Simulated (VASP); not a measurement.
# C (C2/m) in VASP: a series of runs

Runs on C. Level: PBEsol+D3(BJ). Tasks: single point.

Program: VASP 6.6.1. These are calculated values, not measurements. Logs are shortened: lines on timing, memory, paths and dates and some standing lists are left out, and cuts for length are marked.

## Step 1: The cell of the first run

Symmetry: C2/m, No. 12, monoclinic system. The conventional cell has a = 4.258 Å, b = 2.458 Å, c = 3.577 Å, α = 90.00°, β = 113.38°, γ = 90.00°. Within 1.7 Å of C (site symmetry m) lie 3 C at 1.30 to 1.48 Å.

## Step 2: Single point, PBEsol+D3(BJ) (atoms displaced along a vibrational mode)

Contents of INCAR:

```
SYSTEM = C
  ALGO = Normal
  EDIFF = 1E-6
  ENCUT = 520
  GGA = PS
  ISIF = 2
  ISMEAR = 0
  IVDW = 12
  LASPH = .TRUE.
  LCHARG = .TRUE.
  LELF = .TRUE.
  LREAL = .FALSE.
  LVHAR = .TRUE.
  LWAVE = .FALSE.
  NBANDS = 11
  NELM = 60
  PREC = Accurate
  SIGMA = 0.05
```

Contents of KPOINTS:

```
k-points
0
G
  15 15 15
  0 0 0
```

Contents of POSCAR:

```
C
1.0
    1.2290461105      0.7095901028      3.2829684898
   -1.2290461105      0.7095901028      3.2829684898
    0.0000000000     -1.4191802055      3.2829684898
C
2
Direct
    0.1524909732      0.1524909732      0.1947689022
    0.8475090268      0.8475090268      0.8052310978
```

Potentials or basis: VASP PAW PBE potentials, release 64 (C).

Launch:

```console
$ cat potpaw_PBE.64/C/POTCAR > POTCAR
$ mpirun -np 1 vasp_std > vasp.out
```

OUTCAR:

```text
SYSTEM = C
   EDIFF = 1E-6
   ENCUT = 520
   GGA = PS
   ISIF = 2
   ISMEAR = 0
   IVDW = 12
   LASPH = .TRUE.
   LREAL = .FALSE.
   NELM = 60
   PREC = Accurate
 IVDW          = 12

 ion  position               nearest neighbor table
   1  0.152  0.152  0.195-   2 1.30   2 1.48   2 1.48
   2  0.848  0.848  0.805-   1 1.30   1 1.48   1 1.48

  LATTYP: Found a trigonal (rhomboedric) cell.
 ALAT       =     3.5765842029
 COS(alpha) =     0.7638274378

  Lattice vectors:

 A1 = (   1.2290461105,   0.7095901028,   3.2829684898)
 A2 = (  -1.2290461105,   0.7095901028,   3.2829684898)
 A3 = (   0.0000000000,  -1.4191802055,   3.2829684898)

Analysis of symmetry for initial positions (statically):
=====================================================================
 Subroutine PRICEL returns:
 Original cell was already a primitive cell.

 Routine SETGRP: Setting up the symmetry group for a
 trigonal (rhombohedral) supercell.

 Subroutine GETGRP returns: Found  4 space group operations
 (whereof  4 operations were pure point group operations)
 out of a pool of 12 trial point group operations.

The static configuration has the point symmetry C_2h.

Analysis of symmetry for dynamics (positions and initial velocities):
=====================================================================
 Subroutine PRICEL returns:
 Original cell was already a primitive cell.

 Routine SETGRP: Setting up the symmetry group for a
 trigonal (rhombohedral) supercell.

 Subroutine GETGRP returns: Found  4 space group operations
 (whereof  4 operations were pure point group operations)
 out of a pool of 12 trial point group operations.

The dynamic configuration has the point symmetry C_2h.

 Subroutine INISYM returns: Found  4 space group operations
 (whereof  4 operations are pure point group operations),
 and found     1 'primitive' translations

----------------------------------------------------------------------------------------

                                     Primitive cell

  volume of cell :      17.1788

  direct lattice vectors                    reciprocal lattice vectors
     1.229046110  0.709590103  3.282968490     0.406819562  0.234877383  0.101534125
    -1.229046110  0.709590103  3.282968490    -0.406819562  0.234877383  0.101534125
     0.000000000 -1.419180206  3.282968490     0.000000000 -0.469754767  0.101534125

  length of vectors
     3.576584203  3.576584203  3.576584203     0.480602455  0.480602455  0.480602455
[... 88 lines left out ...]
   ISYM   =      2    0-nonsym 1-usesym 2-fastsym
   POTIM  = 0.5000    time-step for ionic-motion
   TEBEG  =    0.0;   TEEND  =   0.0 temperature during run
   PSTRESS=    0.0 pullay stress
   NELECT =       8.0000    total number of electrons
   NUPDOWN=      -1.0000    fix difference up-down
   EMIN   =  10.00;   EMAX   =-10.00  energy-range for DOS
   EFERMI =   0.00;   METHOD = LEGACY
   ISMEAR =     0;   SIGMA  =   0.05  broadening in eV -4-tet -1-fermi 0-gaus
   EFERMI_NEDOS =   21; number of points for ismear=-14 and -15
   IALGO  =     38    algorithm
   IMIX   =      4    mixing-type and parameters
     AMIX     =   0.40;   BMIX     =  1.00
     AMIX_MAG =   1.60;   BMIX_MAG =  1.00
  volume/ion in A,a.u.               =       8.59        57.96
  Fermi-wavevector in a.u.,A,eV,Ry     =   1.268938  2.397944 21.908137  1.610203
  Thomas-Fermi vector in A             =   2.402006
   LORBIT       =      0    0 simple, 1 ext, 2 COOP (PROOUT), +10 PAW based schemes
   GGA     = PS    functional components
   LHFCALC =     F    Hartree Fock is set to
   AEXX    =    0.0000 exact exchange contribution
   IVDW    =    12    specifies the selected vdW correction
   LEPSILON=     F    determine dielectric tensor
   LRPA    =     F    only Hartree local field effects (RPA)
 non-spin polarized calculation
 Gauss-broadening in eV      SIGMA  =   0.05
  energy-cutoff  :      520.00
  volume of cell :       17.18
 maximum number of plane-waves:       476
   NGX = 13   NGY = 13   NGZ = 13

 number of electron       8.0000000 magnetization

 Free energy of the ion-electron system (eV)
  ---------------------------------------------------
  ext. energy  EPLUGINS =         0.00000000
  ---------------------------------------------------
  free energy    TOTEN  =       -18.84342890 eV

  energy without entropy =      -18.84342204  energy(sigma->0) =      -18.84342547

 E-fermi :   4.6790     XC(G=0): -10.7018

 val. band max:        4.6035838135   @ k =   0.1333  -0.0667  -0.4667
 cond. band min:       4.7488659154   @ k =  -0.4000   0.4000   0.0000
 fundamental gap:      0.1452821019
 Fermi energy:         4.6789716068

 k-point     1 :       0.0000    0.0000    0.0000
  band No.  band energies     occupation
      1     -14.8922      2.00000
      2      -1.7064      2.00000
      3       0.2068      2.00000
      4       3.7573      2.00000
      5       9.0543      0.00000
      6      10.9367      0.00000
      7      15.2587      0.00000
      8      16.4324      0.00000
      9      18.1763      0.00000
     10      27.3061      0.00000
     11      30.2397      0.00000
[... 309 lines left out ...]
 k-point    24 :       0.2667    0.0667   -0.0000
  band No.  band energies     occupation
      1     -13.4913      2.00000
      2      -2.5049      2.00000
      3      -0.4825      2.00000
      4       0.0759      2.00000
      5      11.2448      0.00000
      6      12.5776      0.00000
      7      12.7547      0.00000
      8      18.0644      0.00000
      9      20.7981      0.00000
     10      23.8378      0.00000
     11      27.8937      0.00000

 [... further k-points ...]

------------------------ aborting loop because EDIFF is reached ----------------------------------------

 Edisp (eV)   -0.22544

 E8    (eV) :    -0.1096

  FORCE on cell =-STRESS in cart. coord.  units (eV):
  Direction    XX          YY          ZZ          XY          YZ          ZX
  --------------------------------------------------------------------------------------
  -------------------------------------------------------------------------------------
  Total      -0.48506     3.21792     0.00312     0.00000    -0.01315     0.00000
  in kB     -45.23848   300.11763     0.29132     0.00000    -1.22639     0.00000
  external pressure =       85.06 kB  Pullay stress =        0.00 kB

 VOLUME and BASIS-vectors are now :
 -----------------------------------------------------------------------------
  energy-cutoff  :      520.00
  volume of cell :       17.18
      direct lattice vectors                 reciprocal lattice vectors
     1.229046110  0.709590103  3.282968490     0.406819562  0.234877383  0.101534125
    -1.229046110  0.709590103  3.282968490    -0.406819562  0.234877383  0.101534125
     0.000000000 -1.419180206  3.282968490     0.000000000 -0.469754767  0.101534125

 POSITION                                       TOTAL-FORCE (eV/Angst)
 -----------------------------------------------------------------------------------
      0.00000     -0.06000      1.64067         0.000000      7.638981      0.005329
      0.00000      0.06000      8.20824         0.000000     -7.638981     -0.005329
 -----------------------------------------------------------------------------------
    total drift:                                0.000000      0.000000     -0.000000

  FREE ENERGIE OF THE ION-ELECTRON SYSTEM (eV)
  ---------------------------------------------------
  free  energy   TOTEN  =       -19.0688738451 eV

  energy  without entropy=      -19.0688669863  energy(sigma->0) =      -19.06887042
```

stdout:

```text
POSCAR found type information on POSCAR C
 POSCAR found :  1 types and       2 ions
 scaLAPACK will be used
 -----------------------------------------------------------------------------
|                                                                             |
|                                                                             |
|     You enforced a specific xc type in the INCAR file but a different       |
|     I HOPE YOU KNOW WHAT YOU ARE DOING!                                     |
|                                                                             |
 -----------------------------------------------------------------------------

 LDA part: xc-table for (Slater+PW92), standard interpolation
 POSCAR, INCAR and KPOINTS ok, starting setup
 FFT: planning ... GRIDC
 FFT: planning ... GRID_SOFT
 FFT: planning ... GRID
 WAVECAR not read
 entering main loop
```

Wall time 1.7 min (1 thread of Intel Xeon 6975P-C (Granite Rapids), shared host); peak memory 0.27 GiB.

Results:

```yaml
Free_energy: -19.0689 eV
Pressure: 8.5 GPa
Largest_force: 7.639 eV/Å
Dispersion_energy_per_atom: -0.113 eV
```

Forces in eV/Å, atoms in the order of the input:
```
C    0.000  7.639  0.005
C    0.000 -7.639 -0.005
```

Stress tensor (GPa, compression positive):
```
-4.52  0.00  0.00
 0.00 30.01 -0.12
 0.00 -0.12  0.03
```

Caveat: the cell differs from its parent crystal (atoms displaced along a vibrational mode); the stress differs along the axes, from -5 to 30 GPa; the PAW data sets were made with another functional, which shifts forces and pressure a little.

## Step 3: Single point, PBEsol+D3(BJ) (atoms displaced along several vibrational modes)

Contents of INCAR:

```
SYSTEM = C
PREC = Accurate ; ENCUT = 520
EDIFF = 1E-7 ; ISMEAR = 0
SIGMA = 0.05 ; LREAL = .False.
LASPH = .True. ; NELM = 80
ALGO = Normal ; ISIF = 2
LWAVE = .False. ; LCHARG = .False.
GGA = PS ; IVDW = 12
NBANDS = 11
```

Contents of KPOINTS:

```
Automatic mesh
0
Gamma
  15 15 15
  0 0 0
```

Contents of POSCAR:

```
C
1.0
    1.2290461105      0.7095901028      3.2829684898
   -1.2290461105      0.7095901028      3.2829684898
    0.0000000000     -1.4191802055      3.2829684898
C
2
Direct
    0.1460638631      0.1460638631      0.1883417921
    0.8539361369      0.8539361369      0.8116582079
```

Potentials or basis: VASP PAW PBE potentials, release 64 (C).

Launch:

```console
$ cat potpaw_PBE.64/C/POTCAR > POTCAR
$ mpirun -np 1 vasp_std > vasp.out
```

It took 1.7 min on 1 thread of Intel Xeon 6975P-C (Granite Rapids), shared host; peak memory 0.27 GiB.

It converged, with:

| Quantity | Value |
| --- | --- |
| Free energy | -18.9508 eV |
| Pressure | 7.1 GPa |
| Largest force | 7.596 eV/Å |
| Dispersion energy per atom | -0.113 eV |

Forces in eV/Å, atoms in the order of the input:
```
C    0.000  7.365  1.861
C    0.000 -7.365 -1.861
```

Stress tensor (GPa, compression positive):
```
-3.75  0.00  0.00
 0.00 27.97 -8.77
 0.00 -8.77 -2.85
```

Caveat: the cell differs from its parent crystal (atoms displaced along several vibrational modes); the stress differs along the axes, from -4 to 28 GPa; the PAW data sets were made with another functional, which shifts forces and pressure a little.

## Step 4: Single point, PBEsol+D3(BJ) (atoms displaced along several vibrational modes)

Contents of INCAR:

```
SYSTEM = C
  ALGO = Normal
  EDIFF = 1E-6
  ENCUT = 520
  GGA = PS
  ISIF = 2
  ISMEAR = 0
  IVDW = 12
  LASPH = .TRUE.
  LCHARG = .FALSE.
  LREAL = .FALSE.
  LWAVE = .FALSE.
  NBANDS = 11
  NELM = 60
  PREC = Accurate
  SIGMA = 0.05
```

Contents of KPOINTS:

```
k-points
0
G
  15 15 15
  0 0 0
```

Contents of POSCAR:

```
C
1.0
    1.2290461105      0.7095901028      3.2829684898
   -1.2290461105      0.7095901028      3.2829684898
    0.0000000000     -1.4191802055      3.2829684898
C
2
Direct
    0.1742491491      0.1742491491      0.1319712201
    0.8257508509      0.8257508509      0.8680287799
```

Launch:

```console
$ cat potpaw_PBE.64/C/POTCAR > POTCAR
$ mpirun -np 1 vasp_std > vasp.out
```

Run time: 95 s. Hardware: 1 thread of Intel Xeon 6975P-C (Granite Rapids), shared host; peak memory 0.27 GiB.

It converged, with:

```yaml
Free_energy: -19.0276 eV
Pressure: 5.3 GPa
Largest_force: 5.757 eV/Å
Dispersion_energy_per_atom: -0.113 eV
```

Forces in eV/Å, atoms in the order of the input:
```
C    0.000 -5.433  1.904
C    0.000  5.433 -1.904
```

Stress tensor (GPa, compression positive):
```
21.49  0.00  0.00
 0.00 -2.69  6.42
 0.00  6.42 -2.93
```

Caveat: the cell differs from its parent crystal (atoms displaced along several vibrational modes); the stress differs along the axes, from -3 to 21 GPa; the PAW data sets were made with another functional, which shifts forces and pressure a little.

## Step 5: Single point, PBEsol+D3(BJ) (atoms displaced along several vibrational modes)

Contents of INCAR:

```
SYSTEM = C
PREC = Accurate
ENCUT = 520
EDIFF = 1E-6
ISMEAR = 0
SIGMA = 0.05
LREAL = .False.
LASPH = .True.
NELM = 100
ALGO = Normal
ISIF = 2
LWAVE = .False.
LCHARG = .False.
GGA = PS
IVDW = 12
NBANDS = 11
```

Contents of KPOINTS:

```
regular mesh
0
Gamma
  15 15 15
  0 0 0
```

Contents of POSCAR:

```
C
1.0
    1.2290461105      0.7095901028      3.2829684898
   -1.2290461105      0.7095901028      3.2829684898
    0.0000000000     -1.4191802055      3.2829684898
C
2
Direct
    0.1604071526      0.1604071526      0.1885924386
    0.8395928474      0.8395928474      0.8114075614
```

Launch:

```console
$ cat potpaw_PBE.64/C/POTCAR > POTCAR
$ mpirun -np 1 vasp_std > vasp.out
```

It took 94 s on 1 thread of Intel Xeon 6975P-C (Granite Rapids), shared host; peak memory 0.27 GiB.

The run converged. Its results:

* Free energy: -19.2866 eV
* Pressure: 3.8 GPa
* Largest force: 4.918 eV/Å
* Dispersion energy per atom: -0.113 eV

Forces in eV/Å, atoms in the order of the input:
```
C    0.000  4.817 -0.992
C    0.000 -4.817  0.992
```

Stress tensor (GPa, compression positive):
```
-4.56  0.00  0.00
 0.00 16.29  2.78
 0.00  2.78 -0.37
```

Caveat: the cell differs from its parent crystal (atoms displaced along several vibrational modes); the stress differs along the axes, from -5 to 16 GPa; the PAW data sets were made with another functional, which shifts forces and pressure a little.

## Step 6: Single point, PBEsol+D3(BJ) (atoms displaced along several vibrational modes)

Contents of INCAR:

```
SYSTEM = C
PREC = Accurate
ENCUT = 520
EDIFF = 1E-6
ISMEAR = 0
SIGMA = 0.05
LREAL = .FALSE.
LASPH = .TRUE.
NELM = 60
ALGO = Normal
ISIF = 2
LWAVE = .FALSE.
LCHARG = .FALSE.
GGA = PS
IVDW = 12
NBANDS = 11
```

Contents of KPOINTS:

```
Automatic mesh
0
G
  15 15 15
  0 0 0
```

Contents of POSCAR:

```
C
1.0
    1.2290461105      0.7095901028      3.2829684898
   -1.2290461105      0.7095901028      3.2829684898
    0.0000000000     -1.4191802055      3.2829684898
C
2
Direct
    0.1777082740      0.1777082740      0.1636156310
    0.8222917260      0.8222917260      0.8363843690
```

Potentials or basis: VASP PAW PBE potentials, release 64 (C).

Launch:

```console
$ cat potpaw_PBE.64/C/POTCAR > POTCAR
$ mpirun -np 1 vasp_std > vasp.out
```

Wall time 85 s (1 thread of Intel Xeon 6975P-C (Granite Rapids), shared host); peak memory 0.27 GiB.

It converged, with:

```
Free energy                : -19.3326 eV
Pressure                   : 0.5 GPa
Largest force              : 2.904 eV/Å
Dispersion energy per atom : -0.113 eV
```

Forces on the atoms (eV/Å):
```
C    0.000 -2.032 -2.075
C    0.000  2.032  2.075
```

Stress tensor (GPa, compression positive):
```
 6.07  0.00  0.00
 0.00 -2.37 -2.38
 0.00 -2.38 -2.35
```

Caveat: the cell differs from its parent crystal (atoms displaced along several vibrational modes); the stress differs along the axes, from -2 to 6 GPa; the PAW data sets were made with another functional, which shifts forces and pressure a little.

## Step 7: Summary

| cell | pressure (GPa) | largest force (eV/Å) |
| --- | --- | --- |
| as given, atomic positions A | 8.5 | 7.64 |
| as given, atomic positions B | 7.1 | 7.60 |
| as given, atomic positions C | 5.3 | 5.76 |
| as given, atomic positions D | 3.8 | 4.92 |
| as given, atomic positions E | 0.5 | 2.90 |

Alike in all rows: task single point; level PBEsol+D3(BJ); potentials or basis VASP PAW PBE potentials, release 64 (C); no spin polarisation; k mesh 15 × 15 × 15; cutoff (eV) 520; smearing gaussian 0.05 eV.

Caveats: the PAW data sets were made with another functional, which shifts forces and pressure a little; the stress differs along the axes, from -5 to 30 GPa (at least some runs); the stress differs along the axes, from -4 to 28 GPa (at least some runs); the stress differs along the axes, from -3 to 21 GPa (at least some runs); the stress differs along the axes, from -5 to 16 GPa (at least some runs); the stress differs along the axes, from -2 to 6 GPa (at least some runs).

Total energies depend on the potentials used, so only differences within one code and one set of settings carry meaning.
